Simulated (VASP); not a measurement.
# Rb3Ag (P1) in VASP: single point with PBE

Aim: the single point of Rb3Ag with PBE.

Program: VASP 6.6.1. These are calculated values, not measurements. Logs are shortened: lines on timing, memory, paths and dates and some standing lists are left out, and cuts for length are marked.

### 1 The cell of the first run

The typed cell holds 8 atoms: a = 5.080 Å, b = 8.696 Å, c = 12.768 Å, α = 89.51°, β = 89.98°, γ = 90.17°.

### 2 Single point, PBE

The input, INCAR:

```
SYSTEM = Rb3Ag
PREC = Accurate
ENCUT = 520
EDIFF = 1E-6
ISMEAR = 0
SIGMA = 0.2
LREAL = .False.
LASPH = .True.
NELM = 60
ALGO = Fast
ISIF = 2
LWAVE = .False.
LCHARG = .True.
GGA = PE
LELF = .True.
LVHAR = .True.
NBANDS = 48
```

The input, KPOINTS:

```
regular mesh
0
Gamma
  4 4 2
  0 0 0
```

The input, POSCAR:

```
Rb3Ag
1.0
    5.0796060947     -0.0076149361      0.0009028382
   -0.0122427319      8.6960493983      0.0357888495
    0.0025976713      0.0566687961     12.7675900715
Rb Ag
6 2
Direct
    0.5010609986      0.5040376776      0.8285184327
   -0.0041636094      1.0039315224      0.8285106552
    0.5016324204      0.4999104238      0.1715698997
   -0.0044105208      0.9997808652      0.1713391207
    0.5041798517      0.1585469229      0.5000151266
    0.0066462380      0.6591537005      0.5001260525
    0.0007879320      0.3373651862     -0.0000179424
    0.4942666893      0.8372737013     -0.0000613450
```

Potentials or basis: VASP PAW PBE potentials, release 64 (Rb_sv, Ag).

Command:

```
$ cat potpaw_PBE.64/Rb_sv/POTCAR potpaw_PBE.64/Ag/POTCAR > POTCAR
$ mpirun -np 1 vasp_std > vasp.out
```

OUTCAR:

```text
SYSTEM = Rb3Ag
   PREC = Accurate
   ENCUT = 520
   EDIFF = 1E-6
   ISMEAR = 0
   LREAL = .False.
   LASPH = .True.
   NELM = 60
   ISIF = 2
   GGA = PE

 ion  position               nearest neighbor table
   1  0.501  0.504  0.829-   7 3.64   8 3.65   7 3.65   3 4.38   2 5.02   2 5.03   2 5.04   2 5.05
                             6 5.06   6 5.09   5 5.18
   2  0.996  0.004  0.829-   8 3.64   8 3.65   7 3.65   4 4.38   1 5.02   1 5.03   1 5.04   1 5.05
                             5 5.06   5 5.09   6 5.18
   3  0.502  0.500  0.172-   7 3.65   8 3.65   7 3.65   1 4.38   4 5.01   4 5.03   4 5.05   4 5.06
                             6 5.09   6 5.12   5 5.12
   4  0.996  1.000  0.171-   8 3.64   7 3.65   8 3.65   2 4.38   3 5.01   3 5.03   3 5.05   3 5.06
                             5 5.09   6 5.12   5 5.13
   5  0.504  0.159  0.500-   6 5.02   6 5.04   6 5.04   6 5.04   2 5.06   4 5.09   2 5.09   3 5.12
                             4 5.13   1 5.18
   6  0.007  0.659  0.500-   5 5.02   5 5.04   5 5.04   5 5.04   1 5.06   1 5.09   3 5.09   3 5.12
                             4 5.12   2 5.18
   7  0.001  0.337  1.000-   1 3.64   4 3.65   3 3.65   3 3.65   1 3.65   2 3.65
   8  0.494  0.837  1.000-   4 3.64   2 3.64   1 3.65   3 3.65   2 3.65   4 3.65

  LATTYP: Found a triclinic cell.
 ALAT       =    13.3536148726
 B/A-ratio  =     0.3803922707
 C/A-ratio  =     0.9561243318
 COS(alpha) =     0.0003745381
 COS(beta)  =     0.0058551900
 COS(gamma) =     0.7588919632

  Lattice vectors:

 A1 = ( -10.1469694575,  -8.6808195261,  -0.0375945259)
 A2 = (  -5.0796060947,   0.0076149361,  -0.0009028382)
 A3 = (  -0.0025976713,  -0.0566687961, -12.7675900715)

Analysis of symmetry for initial positions (statically):
=====================================================================
 Subroutine PRICEL returns:
 Original cell was already a primitive cell.

 Routine SETGRP: Setting up the symmetry group for a
 triclinic supercell.

 Subroutine GETGRP returns: Found  1 space group operations
 (whereof  1 operations were pure point group operations)
 out of a pool of  2 trial point group operations.

The static configuration has the point symmetry C_1 .

Analysis of symmetry for dynamics (positions and initial velocities):
=====================================================================
 Subroutine PRICEL returns:
 Original cell was already a primitive cell.

 Routine SETGRP: Setting up the symmetry group for a
 triclinic supercell.

[... 117 lines left out ...]
   ISIF   =      2    stress and relaxation
   ISYM   =      2    0-nonsym 1-usesym 2-fastsym
   POTIM  = 0.5000    time-step for ionic-motion
   TEBEG  =    0.0;   TEEND  =   0.0 temperature during run
   PSTRESS=    0.0 pullay stress
   NELECT =      76.0000    total number of electrons
   NUPDOWN=      -1.0000    fix difference up-down
   EMIN   =  10.00;   EMAX   =-10.00  energy-range for DOS
   EFERMI =   0.00;   METHOD = LEGACY
   ISMEAR =     0;   SIGMA  =   0.20  broadening in eV -4-tet -1-fermi 0-gaus
   EFERMI_NEDOS =   21; number of points for ismear=-14 and -15
   IALGO  =     68    algorithm
   IMIX   =      4    mixing-type and parameters
     AMIX     =   0.40;   BMIX     =  1.00
     AMIX_MAG =   1.60;   BMIX_MAG =  1.00
  volume/ion in A,a.u.               =      70.50       475.73
  Fermi-wavevector in a.u.,A,eV,Ry     =   0.839322  1.586089  9.584782  0.704462
  Thomas-Fermi vector in A             =   1.953522
   LORBIT       =      0    0 simple, 1 ext, 2 COOP (PROOUT), +10 PAW based schemes
   GGA     = PE    functional components
   LHFCALC =     F    Hartree Fock is set to
   AEXX    =    0.0000 exact exchange contribution
   IVDW    =     0    specifies the selected vdW correction
   LEPSILON=     F    determine dielectric tensor
   LRPA    =     F    only Hartree local field effects (RPA)
 non-spin polarized calculation
 RMM-DIIS sequential band-by-band and
 Gauss-broadening in eV      SIGMA  =   0.20
  energy-cutoff  :      520.00
  volume of cell :      563.96
 maximum number of plane-waves:     15231
 NGX is ok and might be reduce to    40

 number of electron      75.9999998 magnetization

 Free energy of the ion-electron system (eV)
  ---------------------------------------------------
  ext. energy  EPLUGINS =         0.00000000
  ---------------------------------------------------
  free energy    TOTEN  =       -10.45414732 eV

  energy without entropy =      -10.32318337  energy(sigma->0) =      -10.38866535

 E-fermi :   0.4770     XC(G=0):  -5.9290

 val. band max:        0.4581585792   @ k =  -0.2500   0.2500  -0.0000
 cond. band min:       0.4903628826   @ k =   0.2500   0.5000  -0.0000
 fundamental gap:      0.0322043034
 Fermi energy:         0.4770267991

 k-point     1 :       0.0000    0.0000    0.0000
  band No.  band energies     occupation
      1     -28.4623      2.00000
      2     -28.4597      2.00000
      3     -28.1335      2.00000
      4     -28.1308      2.00000
      5     -28.1290      2.00000
      6     -28.1264      2.00000
[... 1009 lines left out ...]
     47       2.2782      0.00000
     48       2.4549      0.00000

------------------------ aborting loop because EDIFF is reached ----------------------------------------

  FORCE on cell =-STRESS in cart. coord.  units (eV):
  Direction    XX          YY          ZZ          XY          YZ          ZX
  --------------------------------------------------------------------------------------
  -------------------------------------------------------------------------------------
  Total        0.0270765      0.0000055     -0.0417392     -0.0085184     -0.0231066     -0.0033202
  in kB        0.0769221      0.0000156     -0.1185777     -0.0242000     -0.0656438     -0.0094325
  external PRESSURE =      -0.0138800 kB  Pullay stress =       0.0000000 kB

 VOLUME and BASIS-vectors are now :
 -----------------------------------------------------------------------------
  energy-cutoff  :      520.00
  volume of cell :      563.96
      direct lattice vectors                 reciprocal lattice vectors
     5.079606095 -0.007614936  0.000902838     0.196866082  0.000277328 -0.000041285
    -0.012242732  8.696049398  0.035788849     0.000172485  0.114997091 -0.000510448
     0.002597671  0.056668796 12.767590072    -0.000014405 -0.000322368  0.078324750

 POSITION                                       TOTAL-FORCE (eV/Angst)
 -----------------------------------------------------------------------------------
      2.54117      4.42627     10.59668         0.000585     -0.002310     -0.003540
      5.06056      0.07356     10.57912         0.001201     -0.001016     -0.003764
      2.54242      4.35315      2.20888        -0.001209     -0.000317      0.003162
      5.04541      8.69627      2.22427         0.001328      0.000503      0.004590
      2.56039      1.40323      6.39012        -0.001208      0.003568     -0.000414
      0.02699      5.76032      6.40900        -0.001412      0.000270     -0.000648
      0.00247      2.99041     12.77944        -0.000236     -0.000167      0.000333
      2.50303      7.33387     12.79722         0.000952     -0.000531      0.000281
 -----------------------------------------------------------------------------------
    total drift:                                0.000329     -0.000315      0.000152

  FREE ENERGIE OF THE ION-ELECTRON SYSTEM (eV)
  ---------------------------------------------------
  free  energy   TOTEN  =       -10.4541473221 eV

  energy  without entropy=      -10.3231833723  energy(sigma->0) =      -10.38866535
```

OSZICAR:

```text
N       E                     dE             d eps       ncg     rms          rms(c)
DAV:   1     0.549099384353E+03    0.54910E+03   -0.30128E+04  1920   0.127E+03
DAV:   2     0.461369771529E+02   -0.50296E+03   -0.49221E+03  2552   0.272E+02
DAV:   3    -0.898584958336E+01   -0.55123E+02   -0.54789E+02  2528   0.816E+01
[... 12 lines left out ...]
RMM:  16    -0.104541403984E+02   -0.74338E-05   -0.72131E-05  2436   0.125E-02    0.838E-04
RMM:  17    -0.104541439343E+02   -0.35359E-05   -0.35922E-05  2244   0.888E-03    0.705E-04
RMM:  18    -0.104541458385E+02   -0.19042E-05   -0.18797E-05  2035   0.642E-03    0.555E-04
RMM:  19    -0.104541467902E+02   -0.95166E-06   -0.10458E-05  1817   0.515E-03    0.118E-03
RMM:  20    -0.104541473221E+02   -0.53187E-06   -0.58987E-06  1593   0.408E-03
   1 F= -.10454147E+02 E0= -.10388665E+02  d E =-.130964E+00
```

stdout:

```text
POSCAR found type information on POSCAR RbAg
 POSCAR found :  2 types and       8 ions
 scaLAPACK will be used
 LDA part: xc-table for (Slater+PW92), standard interpolation
 POSCAR, INCAR and KPOINTS ok, starting setup
 FFT: planning ... GRIDC
 FFT: planning ... GRID_SOFT
 FFT: planning ... GRID
 WAVECAR not read
 entering main loop
WARNING in EDDRMM: call to ZHEGV failed, returncode =   6  3     33
WARNING in EDDRMM: call to ZHEGV failed, returncode =   6  3     34
```

Run time: 9 min. Hardware: 1 thread of Intel Xeon 6975P-C (Granite Rapids), shared host; peak memory 0.82 GiB.

Results:

```yaml
Free_energy: -10.4541 eV
Pressure: 0.0 GPa
Largest_force: 0.005 eV/Å
Band_gap_on_the_k_mesh: zero (bands 38 and 39 overlap by 0.61 eV)
```

Forces on the atoms (eV/Å):
```
Rb   0.001 -0.002 -0.004
Rb   0.001 -0.001 -0.004
Rb  -0.001  0.000  0.003
Rb   0.001  0.001  0.005
Rb  -0.001  0.004  0.000
Rb  -0.001  0.000 -0.001
Ag   0.000  0.000  0.000
Ag   0.001 -0.001  0.000
```

The gap in the log of VASP goes by the Fermi energy; the results here count the filled bands.